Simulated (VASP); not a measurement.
# KSi32 (a cell with a defect) in VASP: relaxation of the atoms with LDA

Aim: the relaxation of the atoms of KSi32 (a cell with a defect) with LDA.

Program: VASP 6.6.1. These are calculated values, not measurements. Logs are shortened: lines on timing, memory, paths and dates and some standing lists are left out, and cuts for length are marked.

### Step 1. The cell of the first run

The cell holds a defect, 33 atoms: a = 9.356 Å, b = 9.356 Å, c = 9.356 Å, α = 109.47°, β = 109.47°, γ = 109.47°.

### Step 2. Relaxation of the atoms, LDA (with an interstitial atom)

Input file INCAR:

```
PREC = Accurate ; ENCUT = 520
EDIFF = 1E-6 ; ISMEAR = 0
SIGMA = 0.02 ; LREAL = Auto
LASPH = True ; NELM = 80
ALGO = Normal ; ISIF = 2
LWAVE = False ; LCHARG = False
IBRION = 2 ; NSW = 80
EDIFFG = -0.02 ; NELECT = 136.0
KPAR = 2
```

Input file KPOINTS:

```
Automatic mesh
0
Gamma
  2 2 2
  0.5 0.5 0.5
```

Input file POSCAR:

```
KSi32
1.0
   -5.4019422872     -5.4019422872      5.4019422872
    5.4019422872     -5.4019422872     -5.4019422872
    5.4019422872      5.4019422872      5.4019422872
Si K
32 1
Direct
    0.2500000000      0.7500000000      0.7500000000
    0.0000000000      0.7500000000      0.0000000000
    0.5000000000      0.5000000000      0.7500000000
    0.2500000000      0.5000000000      0.0000000000
    0.0000000000      0.5000000000      0.2500000000
    0.7500000000      0.7500000000      0.2500000000
    0.5000000000      0.7500000000      0.5000000000
    0.0000000000      0.0000000000      0.7500000000
    0.7500000000      0.2500000000      0.7500000000
    0.5000000000      0.2500000000      0.0000000000
    0.2500000000      0.2500000000      0.2500000000
    0.0000000000      0.2500000000      0.5000000000
    0.7500000000      0.5000000000      0.5000000000
    0.7500000000      0.0000000000      0.0000000000
    0.5000000000      0.0000000000      0.2500000000
    0.2500000000      0.0000000000      0.5000000000
    0.2500000000      0.7500000000      0.5000000000
    0.0000000000      0.7500000000      0.7500000000
    0.5000000000      0.5000000000      0.5000000000
    0.2500000000      0.5000000000      0.7500000000
    0.0000000000      0.5000000000      0.0000000000
    0.7500000000      0.7500000000      0.0000000000
    0.5000000000      0.7500000000      0.2500000000
    0.0000000000      0.0000000000      0.5000000000
    0.7500000000      0.2500000000      0.5000000000
    0.5000000000      0.2500000000      0.7500000000
    0.2500000000      0.2500000000      0.0000000000
    0.0000000000      0.2500000000      0.2500000000
    0.7500000000      0.5000000000      0.2500000000
    0.7500000000      0.0000000000      0.7500000000
    0.5000000000      0.0000000000      0.0000000000
    0.2500000000      0.0000000000      0.2500000000
    0.0036931719      0.0159680571      0.0127609351
```

Potentials or basis: VASP PAW LDA potentials, release 64 (Si, K_sv).

Launch:

```
cat potpaw_LDA.64/Si/POTCAR potpaw_LDA.64/K_sv/POTCAR > POTCAR
mpirun -np 4 vasp_std > vasp.out
```

OUTCAR:

```text
PREC = Accurate
   ENCUT = 520
   EDIFF = 1E-6
   ISMEAR = 0
   LREAL = Auto
   LASPH = True
   NELM = 80
   ISIF = 2
   IBRION = 2
   NSW = 80
   EDIFFG = -0.02
   NELECT = 136.0

 ion  position               nearest neighbor table
   1  0.250  0.750  0.750-  17 2.34  18 2.34  20 2.34  31 2.34
   2  0.000  0.750  0.000-  18 2.34  21 2.34  22 2.34  32 2.34  33 2.44
   3  0.500  0.500  0.750-  19 2.34  20 2.34  22 2.34  26 2.34
   4  0.250  0.500  0.000-  20 2.34  21 2.34  23 2.34  27 2.34
   5  0.000  0.500  0.250-  17 2.34  21 2.34  28 2.34  29 2.34
   6  0.750  0.750  0.250-  22 2.34  23 2.34  24 2.34  29 2.34
   7  0.500  0.750  0.500-  17 2.34  19 2.34  23 2.34  30 2.34
   8  0.000  0.000  0.750-  18 2.34  24 2.34  27 2.34  30 2.34  33 2.40
   9  0.750  0.250  0.750-  21 2.34  25 2.34  26 2.34  30 2.34
  10  0.500  0.250  0.000-  26 2.34  27 2.34  29 2.34  31 2.34
  11  0.250  0.250  0.250-  33 2.24  27 2.34  28 2.34  32 2.34  19 2.34
  12  0.000  0.250  0.500-  20 2.34  24 2.34  25 2.34  28 2.34
  13  0.750  0.500  0.500-  18 2.34  19 2.34  25 2.34  29 2.34
  14  0.750  0.000  0.000-  33 2.29  28 2.34  30 2.34  31 2.34  22 2.34
  15  0.500  0.000  0.250-  23 2.34  25 2.34  31 2.34  32 2.34
  16  0.250  0.000  0.500-  17 2.34  24 2.34  26 2.34  32 2.34
  17  0.250  0.750  0.500-   1 2.34   5 2.34   7 2.34  16 2.34
  18  0.000  0.750  0.750-   1 2.34   2 2.34   8 2.34  13 2.34  33 2.84
  19  0.500  0.500  0.500-   3 2.34   7 2.34  11 2.34  13 2.34
  20  0.250  0.500  0.750-   1 2.34   3 2.34   4 2.34  12 2.34
  21  0.000  0.500  0.000-   2 2.34   4 2.34   5 2.34   9 2.34
  22  0.750  0.750  0.000-   2 2.34   3 2.34   6 2.34  14 2.34  33 2.74
  23  0.500  0.750  0.250-   4 2.34   6 2.34   7 2.34  15 2.34
  24  0.000  0.000  0.500-   6 2.34   8 2.34  12 2.34  16 2.34
  25  0.750  0.250  0.500-   9 2.34  12 2.34  13 2.34  15 2.34
  26  0.500  0.250  0.750-   3 2.34   9 2.34  10 2.34  16 2.34
  27  0.250  0.250  0.000-   4 2.34   8 2.34  10 2.34  11 2.34  33 2.67
  28  0.000  0.250  0.250-   5 2.34  11 2.34  12 2.34  14 2.34  33 2.57
  29  0.750  0.500  0.250-   5 2.34   6 2.34  10 2.34  13 2.34
  30  0.750  0.000  0.750-   7 2.34   8 2.34   9 2.34  14 2.34  33 2.71
  31  0.500  0.000  0.000-   1 2.34  10 2.34  14 2.34  15 2.34
  32  0.250  0.000  0.250-   2 2.34  11 2.34  15 2.34  16 2.34  33 2.70
  33  0.004  0.016  0.013-  11 2.24  14 2.29   8 2.40   2 2.44  28 2.57  27 2.67  32 2.70  30 2.71
                            22 2.74  18 2.84

  LATTYP: Found a body centered cubic cell.
 ALAT       =    10.8038845744

  Lattice vectors:

 A1 = (  -5.4019422872,  -5.4019422872,   5.4019422872)
 A2 = (   5.4019422872,  -5.4019422872,  -5.4019422872)
 A3 = (   5.4019422872,   5.4019422872,   5.4019422872)

Analysis of symmetry for initial positions (statically):
[... 191 lines left out ...]
   GGA     = CA    functional components
   LHFCALC =     F    Hartree Fock is set to
   AEXX    =    0.0000 exact exchange contribution
   IVDW    =     0    specifies the selected vdW correction
   LEPSILON=     F    determine dielectric tensor
   LRPA    =     F    only Hartree local field effects (RPA)
 conjugate gradient relaxation of ions
 non-spin polarized calculation
 Gauss-broadening in eV      SIGMA  =   0.02
  energy-cutoff  :      520.00
  volume of cell :      630.54
 maximum number of plane-waves:     17028
 NGX is ok and might be reduce to    70

--------------------------------------- Ionic step        1  -------------------------------------------

 number of electron     135.9999984 magnetization

 Free energy of the ion-electron system (eV)
  ---------------------------------------------------
  ext. energy  EPLUGINS =         0.00000000
  ---------------------------------------------------
  free energy    TOTEN  =      -192.71615545 eV

  energy without entropy =     -192.71615545  energy(sigma->0) =     -192.71615545

------------------------ aborting loop because EDIFF is reached ----------------------------------------

  FORCE on cell =-STRESS in cart. coord.  units (eV):
  Direction    XX          YY          ZZ          XY          YZ          ZX
  --------------------------------------------------------------------------------------
  -------------------------------------------------------------------------------------
  Total        8.4018284      8.2581460      8.2365256     -0.0436368     -2.9122796      0.7991238
  in kB       21.3488547     20.9837608     20.9288239     -0.1108802     -7.4000362      2.0305554
  external PRESSURE =      21.0871465 kB  Pullay stress =       0.0000000 kB
[... 182 lines left out ...]
  FREE ENERGIE OF THE ION-ELECTRON SYSTEM (eV)
  ---------------------------------------------------
  free  energy   TOTEN  =      -194.0581020293 eV

  energy  without entropy=     -194.0581020293  energy(sigma->0) =     -194.05810203

[... ionic steps 4 to 13 ...]

--------------------------------------- Ionic step       14  -------------------------------------------

 number of electron     135.9999998 magnetization

------------------------ aborting loop because EDIFF is reached ----------------------------------------
[... 129 lines left out ...]
--------------------------------------- Ionic step       16  -------------------------------------------

 number of electron     135.9999998 magnetization

 Free energy of the ion-electron system (eV)
  ---------------------------------------------------
  ext. energy  EPLUGINS =         0.00000000
  ---------------------------------------------------
  free energy    TOTEN  =      -194.63305726 eV

  energy without entropy =     -194.63305726  energy(sigma->0) =     -194.63305726

 E-fermi :   5.4939     XC(G=0):  -9.7830

 val. band max:        5.3448793928   @ k =   0.2500   0.2500   0.2500
 cond. band min:       6.5017405656   @ k =   0.2500  -0.2500   0.2500
 fundamental gap:      1.1568611728
 Fermi energy:         5.4939405530

 k-point     1 :       0.2500    0.2500    0.2500
  band No.  band energies     occupation
      1     -23.6215      2.00000
      2      -8.1357      2.00000
      3      -8.1345      2.00000
      4      -8.1335      2.00000
      5      -5.1505      2.00000
      6      -5.1504      2.00000
[... 321 lines left out ...]
     79       8.3466      0.00000
     80       8.4549      0.00000
 [bands above 80 left out]

------------------------ aborting loop because EDIFF is reached ----------------------------------------

  FORCE on cell =-STRESS in cart. coord.  units (eV):
  Direction    XX          YY          ZZ          XY          YZ          ZX
  --------------------------------------------------------------------------------------
  -------------------------------------------------------------------------------------
  Total        5.3234691      5.3285587      5.3259149      0.0009368     -0.0077451     -0.0017125
  in kB       13.5268137     13.5397463     13.5330284      0.0023803     -0.0196800     -0.0043514
  external PRESSURE =      13.5331961 kB  Pullay stress =       0.0000000 kB
[... 48 lines left out ...]
  FREE ENERGIE OF THE ION-ELECTRON SYSTEM (eV)
  ---------------------------------------------------
  free  energy   TOTEN  =      -194.6330572604 eV

  energy  without entropy=     -194.6330572604  energy(sigma->0) =     -194.63305726

 reached required accuracy - stopping structural energy minimisation
```

OSZICAR:

```text
N       E                     dE             d eps       ncg     rms          rms(c)
DAV:   1     0.414599914583E+03    0.41460E+03   -0.53333E+04   688   0.133E+03
DAV:   2    -0.150960160172E+03   -0.56556E+03   -0.53937E+03   832   0.218E+02
DAV:   3    -0.195842737955E+03   -0.44883E+02   -0.44183E+02   896   0.543E+01
DAV:   4    -0.197640986848E+03   -0.17982E+01   -0.17906E+01  1136   0.116E+01
[... 116 lines left out ...]
       N       E                     dE             d eps       ncg     rms          rms(c)
DAV:   1    -0.194632999194E+03   -0.26473E-04   -0.14468E-02   720   0.285E-01    0.367E-02
DAV:   2    -0.194633058224E+03   -0.59030E-04   -0.64089E-04   816   0.715E-02    0.185E-02
DAV:   3    -0.194633058166E+03    0.58570E-07   -0.29279E-05  1032   0.138E-02    0.137E-02
DAV:   4    -0.194633057260E+03    0.90547E-06   -0.30857E-06   584   0.527E-03
  16 F= -.19463306E+03 E0= -.19463306E+03  d E =-.846394E-04
```

CONTCAR:

```text
KSi32
   1.00000000000000
    -5.4019422871999998   -5.4019422871999998    5.4019422871999998
     5.4019422871999998   -5.4019422871999998   -5.4019422871999998
     5.4019422871999998    5.4019422871999998    5.4019422871999998
  Si              K
    32     1
Direct
     0.2489702715195652    0.7464256904563886    0.7463632189654232
     0.0001230987092241    0.7276236854491128    0.0004227880955747
     0.4973085744362638    0.4975375857499553    0.7513638607207848
     0.2538267304939495    0.5033338404863635    0.0002577801318078
     0.0000724114647577    0.5034229708082872    0.2539879065075566
     0.7462741039566314    0.7465272108981491    0.2493980723085746
[... 25 lines left out ...]
     0.2587136730765780    0.0006670037737792    0.2589808000049194
     0.0001856511161686    0.0009345434808737    0.0007418147658399

  0.00000000E+00  0.00000000E+00  0.00000000E+00
  0.00000000E+00  0.00000000E+00  0.00000000E+00
  0.00000000E+00  0.00000000E+00  0.00000000E+00
  0.00000000E+00  0.00000000E+00  0.00000000E+00
  0.00000000E+00  0.00000000E+00  0.00000000E+00
  0.00000000E+00  0.00000000E+00  0.00000000E+00
[... 25 lines left out ...]
  0.00000000E+00  0.00000000E+00  0.00000000E+00
  0.00000000E+00  0.00000000E+00  0.00000000E+00
```

Run time: 12 min. Hardware: 4 MPI ranks of Intel Xeon Platinum 8488C (Sapphire Rapids), shared host; peak memory 0.4 GiB.

Results:

```
Free energy                  : -194.6331 eV
Energy gained by relaxing    : 58.1 meV/atom
Ionic steps                  : 16
Largest force after relaxing : 0.015 eV/Å
```

Forces on the atoms (eV/Å):
```
Si   0.000 -0.004  0.003
Si  -0.004  0.002  0.002
Si   0.000  0.001 -0.004
Si   0.001 -0.004  0.002
Si   0.003  0.001  0.003
Si   0.003  0.002  0.000
Si   0.000  0.001 -0.001
Si  -0.002 -0.001 -0.001
Si   0.001  0.001 -0.003
Si   0.002 -0.001  0.001
Si   0.000 -0.001  0.001
Si   0.002 -0.003 -0.001
Si   0.000  0.003 -0.005
Si  -0.002  0.000  0.001
Si   0.002 -0.003  0.001
Si   0.004 -0.002  0.002
Si   0.000 -0.001 -0.003
Si  -0.004  0.001  0.001
Si  -0.007  0.009 -0.010
Si   0.000  0.003  0.000
Si  -0.001  0.003  0.004
Si  -0.002  0.004  0.004
Si   0.004  0.000  0.000
Si   0.001 -0.003 -0.001
Si   0.000 -0.002  0.002
Si   0.004  0.000  0.000
Si  -0.001 -0.003 -0.004
Si   0.003  0.000 -0.001
Si  -0.001 -0.002  0.000
Si   0.000 -0.003 -0.004
Si  -0.002 -0.006  0.005
Si  -0.003  0.005  0.004
K   -0.002  0.001  0.001
```

Step by step:
| step | energy change (eV) | largest force (eV/Å) | pressure (GPa) |
| --- | --- | --- | --- |
| 1 | 0.0000 | 4.3685 | 2.11 |
| 2 | -1.3039 | 2.5980 | 1.79 |
| 3 | -1.3419 | 2.1064 | 1.75 |
| 4 | -1.7661 | 0.8334 | 1.53 |
| 5 | -1.8163 | 0.8373 | 1.47 |
| 6 | -1.8997 | 0.3255 | 1.38 |
| 7 | -1.8997 | 0.3150 | 1.38 |
| 8 | -1.9122 | 0.1003 | 1.38 |
| 9 | -1.9122 | 0.1042 | 1.38 |
| 10 | -1.9153 | 0.0468 | 1.36 |
| 11 | -1.9157 | 0.0919 | 1.36 |
| 12 | -1.9166 | 0.0365 | 1.36 |
| 13 | -1.9166 | 0.0340 | 1.36 |
| 14 | -1.9168 | 0.0245 | 1.36 |
| 15 | -1.9168 | 0.0247 | 1.36 |
| 16 | -1.9169 | 0.0152 | 1.35 |

Final structure:
```
CELL_PARAMETERS angstrom
-5.40194 -5.40194 5.40194
5.40194 -5.40194 -5.40194
5.40194 5.40194 5.40194
ATOMIC_POSITIONS crystal
Si 0.24897 0.74643 0.74636
Si 0.00012 0.72762 0.00042
Si 0.49731 0.49754 0.75136
Si 0.25383 0.50333 0.00026
Si 0.00007 0.50342 0.25399
Si 0.74627 0.74653 0.24940
Si 0.49727 0.75138 0.49744
Si 0.00012 0.00054 0.72742
Si 0.74631 0.24956 0.74650
Si 0.50296 0.25416 0.00025
Si 0.27351 0.27394 0.27382
Si 0.00008 0.25408 0.50335
Si 0.75128 0.49761 0.49755
Si 0.72685 0.00058 0.00046
Si 0.50292 0.00031 0.25410
Si 0.25385 0.00031 0.50320
Si 0.25012 0.75037 0.50031
Si 0.00013 0.74213 0.74199
Si 0.51721 0.51738 0.51733
Si 0.25013 0.50038 0.75030
Si 0.00006 0.48403 0.00020
Si 0.74156 0.74208 0.00039
Si 0.50008 0.75034 0.25027
Si 0.00005 0.00024 0.48380
Si 0.75004 0.25035 0.50027
Si 0.50007 0.25033 0.75025
Si 0.25876 0.25911 0.00053
Si 0.00016 0.25921 0.25912
Si 0.75005 0.50035 0.25030
Si 0.74153 0.00048 0.74192
Si 0.48313 0.00024 0.00019
Si 0.25871 0.00067 0.25898
K 0.00019 0.00093 0.00074
```

Levels at points of the mesh, in eV from the Fermi level:
```
           k point  band 66  band 67  band 68  band 69  band 70  band 71
(0.25, 0.25, 0.25)    -0.15    -0.15    -0.15     1.75     1.75     1.75
```

Caveat: the cell carries a net charge on a neutralising background, which shifts energy and pressure; the cell differs from its parent crystal (with an interstitial atom); the cell is charged against a uniform background, so pressure and absolute levels hang on convention.
